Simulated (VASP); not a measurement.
# Ge (P6_3/mmc) in VASP: notebook

Ge is run at these levels: PBE, r2SCAN; tasks: single point.

All numbers are computed with VASP 6.6.1; they aren't measurements. Logs are shortened: lines on timing, memory, paths and dates and some standing lists are left out, and cuts for length are marked.

**1. The cell of the first run**

Symmetry: P6_3/mmc, No. 194, hexagonal system. The conventional cell has a = 3.998 Å, b = 3.998 Å, c = 6.593 Å, α = 90.00°, β = 90.00°, γ = 120.00°. Ge (site symmetry 3m) has 4 Ge at 2.45 to 2.47 Å within 3.2 Å.

This isn't the form of Ge at room conditions, which is diamond.

**2. Single point, PBE**

INCAR

```
SYSTEM = Ge
PREC = Accurate
ENCUT = 520
EDIFF = 1E-6
ISMEAR = -1
SIGMA = 0.02
LREAL = .False.
LASPH = .True.
NELM = 80
ALGO = Normal
ISIF = 2
LWAVE = .False.
LCHARG = .True.
GGA = PE
LELF = .True.
LVHAR = .True.
NBANDS = 36
```

KPOINTS

```
regular mesh
0
Gamma
  12 12 4
  0 0 0
```

POSCAR

```
Ge
1.0
    3.9976152111      0.0000000000      0.0000000000
   -1.9988076055      3.4620363274      0.0000000000
    0.0000000000      0.0000000000      6.5928195154
Ge
4
Direct
    0.3333333333      0.6666666667      0.0003695990
    0.6666666667      0.3333333333      0.5003695990
    0.3333333333      0.6666666667      0.3746304010
    0.6666666667      0.3333333333      0.8746304010
```

Potentials or basis: VASP PAW PBE potentials, release 64 (Ge_d).

Started as:

```console
> cat potpaw_PBE.64/Ge_d/POTCAR > POTCAR
> mpirun -np 1 vasp_std > vasp.out
```

OUTCAR:

```text
SYSTEM = Ge
   PREC = Accurate
   ENCUT = 520
   EDIFF = 1E-6
   ISMEAR = -1
   LREAL = .False.
   LASPH = .True.
   NELM = 80
   ISIF = 2
   GGA = PE

 ion  position               nearest neighbor table
   1  0.333  0.667  0.000-   4 2.45   4 2.45   4 2.45   3 2.47
   2  0.667  0.333  0.500-   3 2.45   3 2.45   3 2.45   4 2.47
   3  0.333  0.667  0.375-   2 2.45   2 2.45   2 2.45   1 2.47
   4  0.667  0.333  0.875-   1 2.45   1 2.45   1 2.45   2 2.47

  LATTYP: Found a hexagonal cell.
 ALAT       =     3.9976152111
 C/A-ratio  =     1.6491881202

  Lattice vectors:

 A1 = (   3.9976152111,   0.0000000000,   0.0000000000)
 A2 = (  -1.9988076055,   3.4620363274,   0.0000000000)
 A3 = (   0.0000000000,   0.0000000000,   6.5928195154)

Analysis of symmetry for initial positions (statically):
=====================================================================
 Subroutine PRICEL returns:
 Original cell was already a primitive cell.

 Routine SETGRP: Setting up the symmetry group for a
 hexagonal supercell.

 Subroutine GETGRP returns: Found 24 space group operations
 (whereof  6 operations were pure point group operations)
 out of a pool of 24 trial point group operations.

The static configuration has the point symmetry C_3v.
 The point group associated with its full space group is D_6h.

Analysis of symmetry for dynamics (positions and initial velocities):
=====================================================================
 Subroutine PRICEL returns:
 Original cell was already a primitive cell.

 Routine SETGRP: Setting up the symmetry group for a
 hexagonal supercell.

 Subroutine GETGRP returns: Found 24 space group operations
 (whereof  6 operations were pure point group operations)
 out of a pool of 24 trial point group operations.

The dynamic configuration has the point symmetry C_3v.
 The point group associated with its full space group is D_6h.

 Subroutine INISYM returns: Found 24 space group operations
 (whereof  6 operations are pure point group operations),
 and found     1 'primitive' translations

----------------------------------------------------------------------------------------

                                     Primitive cell

  volume of cell :      91.2439

  direct lattice vectors                    reciprocal lattice vectors
     3.997615211  0.000000000  0.000000000     0.250149138  0.144423672  0.000000000
    -1.998807605  3.462036327  0.000000000     0.000000000  0.288847345  0.000000000
     0.000000000  0.000000000  6.592819515     0.000000000  0.000000000  0.151680172

  length of vectors
     3.997615211  3.997615211  6.592819515     0.288847345  0.288847345  0.151680172

  position of ions in fractional coordinates (direct lattice)
     0.333333333  0.666666667  0.000369599
     0.666666667  0.333333333  0.500369599
     0.333333333  0.666666667  0.374630401
     0.666666667  0.333333333  0.874630401

  ion indices of the primitive-cell ions
   primitive index   ion index
                 1           1
                 2           2
                 3           3
                 4           4

----------------------------------------------------------------------------------------

 KPOINTS: regular mesh

Automatic generation of k-mesh.
 Grid dimensions read from file:
 generate k-points for:   12   12    4

 Generating k-lattice:

  Cartesian coordinates                     Fractional coordinates (reciprocal lattice)
     0.020845762  0.012035306  0.000000000     0.083333333  0.000000000  0.000000000
     0.000000000  0.024070612  0.000000000     0.000000000  0.083333333  0.000000000
     0.000000000  0.000000000  0.037920043     0.000000000  0.000000000  0.250000000

  Length of vectors
     0.024070612  0.024070612  0.037920043

  Shift w.r.t. Gamma in fractional coordinates (k-lattice)
     0.000000000  0.000000000  0.000000000

 Subroutine IBZKPT returns following result:
 ===========================================

 Found     57 irreducible k-points:

 Following reciprocal coordinates:
            Coordinates               Weight
  0.000000  0.000000  0.000000      1.000000
  0.083333  0.000000  0.000000      6.000000
  0.166667 -0.000000  0.000000      6.000000
  0.250000  0.000000  0.000000      6.000000
  0.333333 -0.000000  0.000000      6.000000
  0.416667 -0.000000  0.000000      6.000000
[... 16 lines left out ...]
  0.250000  0.000000  0.250000     12.000000
  0.333333 -0.000000  0.250000     12.000000
 [... further k-points ...]
   k-points           NKPTS =     57   k-points in BZ     NKDIM =     57   number of bands    NBANDS=     36
   number of dos      NEDOS =    301   number of ions     NIONS =      4
   total plane-waves  NPLWV =  45000
   dimension x,y,z NGX =    30 NGY =   30 NGZ =   50
   dimension x,y,z NGXF=    60 NGYF=   60 NGZF=  100
   ions per type =               4
   NGX,Y,Z   is equivalent  to a cutoff of  12.48, 12.48, 12.61 a.u.
[... 42 lines left out ...]
 non-spin polarized calculation
  energy-cutoff  :      520.00
  volume of cell :       91.24
 maximum number of plane-waves:      2491
 NGX is ok and might be reduce to    30

 number of electron      56.0000047 magnetization

 Free energy of the ion-electron system (eV)
  ---------------------------------------------------
  ext. energy  EPLUGINS =         0.00000000
  ---------------------------------------------------
  free energy    TOTEN  =       -17.96614153 eV

  energy without entropy =      -17.96605580  energy(sigma->0) =      -17.96609867

 E-fermi :   5.0236     XC(G=0):  -9.8846

 val. band max:        4.9794279259   @ k =   0.0000   0.0000   0.0000
 cond. band min:       5.0886928498   @ k =   0.0000   0.0000   0.0000
 fundamental gap:      0.1092649239
 Fermi energy:         5.0235600980

 k-point     1 :       0.0000    0.0000    0.0000
  band No.  band energies     occupation
      1     -19.9241      2.00000
      2     -19.9241      2.00000
      3     -19.8868      2.00000
      4     -19.8858      2.00000
      5     -19.8858      2.00000
      6     -19.8734      2.00000
[... 28 lines left out ...]
     35       9.5281      0.00000
     36      11.1216      0.00000

 k-point     2 :       0.0833    0.0000    0.0000
  band No.  band energies     occupation
      1     -19.9289      2.00000
      2     -19.9256      2.00000
      3     -19.8914      2.00000
      4     -19.8883      2.00000
      5     -19.8858      2.00000
      6     -19.8675      2.00000
[... 28 lines left out ...]
     35       9.8380      0.00000
     36      11.5177      0.00000

 k-point     3 :       0.1667   -0.0000    0.0000
  band No.  band energies     occupation
      1     -19.9370      2.00000
      2     -19.9287      2.00000
      3     -19.9000      2.00000
      4     -19.8939      2.00000
      5     -19.8849      2.00000
      6     -19.8585      2.00000
[... 28 lines left out ...]
     35      10.6457      0.00000
     36      10.7702      0.00000

 k-point     4 :       0.2500    0.0000    0.0000
  band No.  band energies     occupation
      1     -19.9425      2.00000
      2     -19.9314      2.00000
      3     -19.9092      2.00000
      4     -19.8996      2.00000
      5     -19.8813      2.00000
      6     -19.8513      2.00000
[... 28 lines left out ...]
     35      11.3531      0.00000
     36      11.7442      0.00000

 k-point     5 :       0.3333   -0.0000    0.0000
  band No.  band energies     occupation
      1     -19.9437      2.00000
      2     -19.9329      2.00000
      3     -19.9179      2.00000
      4     -19.9039      2.00000
      5     -19.8743      2.00000
      6     -19.8466      2.00000
[... 655 lines left out ...]
 k-point    22 :       0.1667   -0.0000    0.2500
  band No.  band energies     occupation
      1     -19.9311      2.00000
      2     -19.9246      2.00000
      3     -19.9009      2.00000
      4     -19.8993      2.00000
      5     -19.8890      2.00000
      6     -19.8616      2.00000
[... 28 lines left out ...]
     35      10.2057      0.00000
     36      11.5911      0.00000

 k-point    23 :       0.2500    0.0000    0.2500
  band No.  band energies     occupation
      1     -19.9357      2.00000
      2     -19.9276      2.00000
      3     -19.9058      2.00000
      4     -19.9056      2.00000
      5     -19.8866      2.00000
      6     -19.8547      2.00000
[... 28 lines left out ...]
     35      11.2279      0.00000
     36      11.4600      0.00000

 k-point    24 :       0.3333   -0.0000    0.2500
  band No.  band energies     occupation
      1     -19.9364      2.00000
      2     -19.9294      2.00000
      3     -19.9128      2.00000
      4     -19.9091      2.00000
      5     -19.8799      2.00000
      6     -19.8493      2.00000
[... 28 lines left out ...]
     35      12.1461      0.00000
     36      12.2450      0.00000

 [... further k-points ...]

------------------------ aborting loop because EDIFF is reached ----------------------------------------

  FORCE on cell =-STRESS in cart. coord.  units (eV):
  Direction    XX          YY          ZZ          XY          YZ          ZX
  --------------------------------------------------------------------------------------
  -------------------------------------------------------------------------------------
  Total        1.6365189      1.6365189      1.6761326      0.0000000     -0.0000000      0.0000000
  in kB       28.7360989     28.7360989     29.4316866      0.0000000     -0.0000000      0.0000000
  external PRESSURE =      28.9679615 kB  Pullay stress =       0.0000000 kB

 VOLUME and BASIS-vectors are now :
 -----------------------------------------------------------------------------
  energy-cutoff  :      520.00
  volume of cell :       91.24
      direct lattice vectors                 reciprocal lattice vectors
     3.997615211  0.000000000  0.000000000     0.250149138  0.144423672  0.000000000
    -1.998807605  3.462036327  0.000000000     0.000000000  0.288847345  0.000000000
     0.000000000  0.000000000  6.592819515     0.000000000  0.000000000  0.151680172

 POSITION                                       TOTAL-FORCE (eV/Angst)
 -----------------------------------------------------------------------------------
     -0.00000      2.30802      0.00244        -0.000000      0.000000      0.009469
      1.99881      1.15401      3.29885        -0.000000     -0.000000      0.009469
     -0.00000      2.30802      2.46987         0.000000      0.000000     -0.009469
      1.99881      1.15401      5.76628         0.000000     -0.000000     -0.009469
 -----------------------------------------------------------------------------------
    total drift:                               -0.000000      0.000000      0.000412

  FREE ENERGIE OF THE ION-ELECTRON SYSTEM (eV)
  ---------------------------------------------------
  free  energy   TOTEN  =       -17.9661415266 eV

  energy  without entropy=      -17.9660558038  energy(sigma->0) =      -17.96609867
```

Run time: 62 s. Hardware: 1 thread of Intel Xeon 6975P-C (Granite Rapids), shared host; peak memory 0.27 GiB.

Results:

| Item | Value |
| --- | --- |
| Free energy | -17.9661 eV |
| Pressure | 2.9 GPa |
| Largest force | 0.009 eV/Å |
| Band gap on the k mesh | 0.11 eV |

Forces in eV/Å, atoms in the order of the input:
```
Ge   0.000  0.000  0.009
Ge   0.000  0.000  0.009
Ge   0.000  0.000 -0.009
Ge   0.000  0.000 -0.009
```

A k mesh can miss the band edges.

**3. Single point, PBE (uniaxial z strain +1.0%)**

INCAR

```
SYSTEM = Ge
PREC = Accurate
ENCUT = 520
EDIFF = 1E-6
ISMEAR = -1
SIGMA = 0.02
LREAL = .False.
LASPH = .True.
NELM = 100
ALGO = Normal
ISIF = 2
LWAVE = .False.
LCHARG = .False.
GGA = PE
NBANDS = 36
```

KPOINTS

```
Automatic mesh
0
Gamma
  12 12 4
  0 0 0
```

POSCAR

```
Ge
1.0
    3.9976152111      0.0000000000      0.0000000000
   -1.9988076055      3.4620363274      0.0000000000
    0.0000000000      0.0000000000      6.6587477105
Ge
4
Direct
    0.3333333333      0.6666666667      0.0008753952
    0.6666666667      0.3333333333      0.5008753952
    0.3333333333      0.6666666667      0.3741246048
    0.6666666667      0.3333333333      0.8741246048
```

Potentials or basis: VASP PAW PBE potentials, release 64 (Ge_d).

Started as:

```console
> cat potpaw_PBE.64/Ge_d/POTCAR > POTCAR
> mpirun -np 1 vasp_std > vasp.out
```

Run time: 60 s. Hardware: 1 thread of Intel Xeon 6975P-C (Granite Rapids), shared host; peak memory 0.28 GiB.

Results (log left out):

| Quantity | Value |
| --- | --- |
| Free energy | -17.9791 eV |
| Pressure | 2.2 GPa |
| Largest force | 0.025 eV/Å |
| Band gap on the k mesh | 0.13 eV |

Forces on the atoms (eV/Å):
```
Ge   0.000  0.000  0.025
Ge   0.000  0.000  0.025
Ge   0.000  0.000 -0.025
Ge   0.000  0.000 -0.025
```

Stress tensor (GPa, compression positive):
```
2.62 0.00 0.00
0.00 2.62 0.00
0.00 0.00 1.26
```

Levels at points of the mesh, in eV from the valence-band top:
```tsv
k point	band 24	band 25	band 26	band 27	band 28	band 29	band 30	band 31	band 32	band 33
(0.00, 0.00, 0.00)	-1.42	-1.42	-0.20	-0.12	0.00	0.13	0.13	2.31	2.31	2.69
(0.50, 0.00, 0.00)	-6.75	-4.53	-3.00	-2.78	-1.43	0.60	1.60	3.53	3.72	4.21
(0.00, 0.00, 0.50)	-4.84	-0.81	-0.81	-0.81	-0.81	0.74	0.74	3.39	3.39	3.39
(0.50, 0.00, 0.50)	-7.83	-2.56	-2.56	-2.36	-2.36	0.51	0.51	2.12	2.12	6.06
```

Caveat: the cell differs from its parent crystal (uniaxial z strain +1.0%). A k mesh can miss the band edges.

**4. Single point, r2SCAN (uniaxial z strain -4.0%)**

POSCAR

```
Ge
1.0
    3.9976152111      0.0000000000      0.0000000000
   -1.9988076055      3.4620363274      0.0000000000
    0.0000000000      0.0000000000      6.3291067347
Ge
4
Direct
    0.3333333333      0.6666666667     -0.0027081378
    0.6666666667      0.3333333333      0.4972918622
    0.3333333333      0.6666666667      0.3777081378
    0.6666666667      0.3333333333      0.8777081378
```

INCAR.step1

```
ALGO = Normal
EDIFF = 1E-4
ENCUT = 520
GGA = PE
ISMEAR = -1
LASPH = T
LCHARG = F
LREAL = F
LWAVE = T
NBANDS = 36
NELM = 60
PREC = Accurate
SIGMA = 0.02
```

INCAR.step2

```
ALGO = Normal
EDIFF = 1E-7
ENCUT = 520
ISIF = 2
ISMEAR = -1
ISTART = 1
LASPH = T
LCHARG = T
LELF = T
LMIXTAU = T
LREAL = F
LVHAR = T
LWAVE = F
METAGGA = R2SCAN
NBANDS = 36
NELM = 60
PREC = Accurate
SIGMA = 0.02
```

KPOINTS

```
k-points
0
Gamma
  12 12 4
```

Started as:

```console
> cat potpaw_PBE.64/Ge_d/POTCAR > POTCAR
> cp INCAR.step1 INCAR
> mpirun -np 1 vasp_std > vasp.out
> cp INCAR.step2 INCAR
> mpirun -np 1 vasp_std > vasp.out
```

Run time: 4.7 min. Hardware: 1 thread of Intel Xeon 6975P-C (Granite Rapids), shared host; peak memory 0.28 GiB.

The run converged. Its results:

```
Free energy            : -55.3252 eV
Pressure               : 3.5 GPa
Largest force          : 0.031 eV/Å
Band gap on the k mesh : zero (bands 28 and 29 overlap by 0.04 eV)
```

Forces in eV/Å, atoms in the order of the input:
```
Ge   0.000  0.000  0.031
Ge   0.000  0.000  0.031
Ge   0.000  0.000 -0.031
Ge   0.000  0.000 -0.031
```

Stress tensor (GPa, compression positive):
```
1.28 0.00 0.00
0.00 1.28 0.00
0.00 0.00 7.88
```

Levels at points of the mesh, in eV from the Fermi level:
| k point | band 26 | band 27 | band 28 | band 29 | band 30 | band 31 |
| --- | --- | --- | --- | --- | --- | --- |
| (0.00, 0.00, 0.00) | -0.26 | 0.02 | 0.02 | 0.05 | 0.85 | 2.21 |
| (0.50, 0.00, 0.00) | -3.57 | -3.03 | -1.62 | 0.43 | 2.14 | 3.97 |
| (0.00, 0.00, 0.50) | -1.16 | -1.16 | -1.16 | 0.68 | 0.68 | 3.46 |
| (0.50, 0.00, 0.50) | -2.79 | -2.55 | -2.55 | 0.82 | 0.82 | 2.40 |

Caveat: the cell differs from its parent crystal (uniaxial z strain -4.0%); the stress differs along the axes, from 1 to 8 GPa; semilocal functionals underestimate gaps, and a narrow one can read as zero; the PAW data sets were made with another functional, which shifts forces and pressure a little.

**5. Single point, r2SCAN (uniaxial z strain -3.0%)**

POSCAR

```
Ge
1.0
    3.9976152111      0.0000000000      0.0000000000
   -1.9988076055      3.4620363274      0.0000000000
    0.0000000000      0.0000000000      6.3950349299
Ge
4
Direct
    0.3333333333      0.6666666667     -0.0016126990
    0.6666666667      0.3333333333      0.4983873010
    0.3333333333      0.6666666667      0.3766126990
    0.6666666667      0.3333333333      0.8766126990
```

INCAR.step1

```
ALGO = Normal ; EDIFF = 1E-4
ENCUT = 520 ; GGA = PE
ISMEAR = -1 ; LASPH = T
LCHARG = F ; LREAL = F
LWAVE = T ; NBANDS = 36
NELM = 80 ; PREC = Accurate
SIGMA = 0.02
```

INCAR.step2

```
ALGO = Normal ; EDIFF = 1E-6
ENCUT = 520 ; ISIF = 2
ISMEAR = -1 ; ISTART = 1
LASPH = T ; LCHARG = F
LMIXTAU = T ; LREAL = F
LWAVE = F ; METAGGA = R2SCAN
NBANDS = 36 ; NELM = 80
PREC = Accurate ; SIGMA = 0.02
```

KPOINTS is that of step 4.

Started as:

```console
> cat potpaw_PBE.64/Ge_d/POTCAR > POTCAR
> cp INCAR.step1 INCAR
> mpirun -np 1 vasp_std > vasp.out
> cp INCAR.step2 INCAR
> mpirun -np 1 vasp_std > vasp.out
```

Wall time 3.6 min (1 thread of Intel Xeon 6975P-C (Granite Rapids), shared host); peak memory 0.29 GiB.

The run converged. Its results:

| Property | Result |
| --- | --- |
| Free energy | -55.3655 eV |
| Pressure | 2.5 GPa |
| Band gap on the k mesh | zero (filled and empty bands touch) |

Stress tensor (GPa, compression positive):
```
0.79 0.00 0.00
0.00 0.79 0.00
0.00 0.00 5.96
```

Levels at points of the mesh, in eV from the Fermi level:
```tsv
k point	band 26	band 27	band 28	band 29	band 30	band 31
(0.00, 0.00, 0.00)	-0.19	-0.07	0.01	0.01	0.69	2.21
(0.50, 0.00, 0.00)	-3.53	-3.05	-1.64	0.46	2.05	3.90
(0.00, 0.00, 0.50)	-1.14	-1.14	-1.14	0.71	0.71	3.45
(0.50, 0.00, 0.50)	-2.77	-2.64	-2.64	0.76	0.76	2.35
```

Caveat: the cell differs from its parent crystal (uniaxial z strain -3.0%); the stress differs along the axes, from 1 to 6 GPa; semilocal functionals underestimate gaps, and a narrow one can read as zero; the PAW data sets were made with another functional, which shifts forces and pressure a little.

**6. Overview**

```csv
level,cell,gap on the mesh (eV),pressure (GPa),largest force (eV/Å)
PBE,"a = 3.998, b = 3.998, c = 6.593 Å, angles 90.0, 90.0, 120.0°, 4 atoms, atomic positions A",0.11,2.9,0.01
PBE,"a = 3.998, b = 3.998, c = 6.659 Å, angles 90.0, 90.0, 120.0°, 4 atoms, atomic positions B",0.13,2.2,0.02
r2SCAN,"a = 3.998, b = 3.998, c = 6.329 Å, angles 90.0, 90.0, 120.0°, 4 atoms, atomic positions C",none,3.5,0.03
r2SCAN,"a = 3.998, b = 3.998, c = 6.395 Å, angles 90.0, 90.0, 120.0°, 4 atoms, atomic positions D",none,2.5,-
```

Alike in all rows: task single point; potentials or basis VASP PAW PBE potentials, release 64 (Ge_d); no spin polarisation; k mesh 12 × 12 × 4; cutoff (eV) 520; smearing fermi-dirac 0.02 eV.

Caveats: semilocal functionals underestimate gaps, and a narrow one can read as zero (at least some runs); the PAW data sets were made with another functional, which shifts forces and pressure a little (at least some runs); the stress differs along the axes, from 1 to 8 GPa (at least some runs); the stress differs along the axes, from 1 to 6 GPa (at least some runs).

Absolute energies hang on the potentials; compare differences alone.

The gap in the log of VASP goes by the Fermi energy; the results here count the filled bands.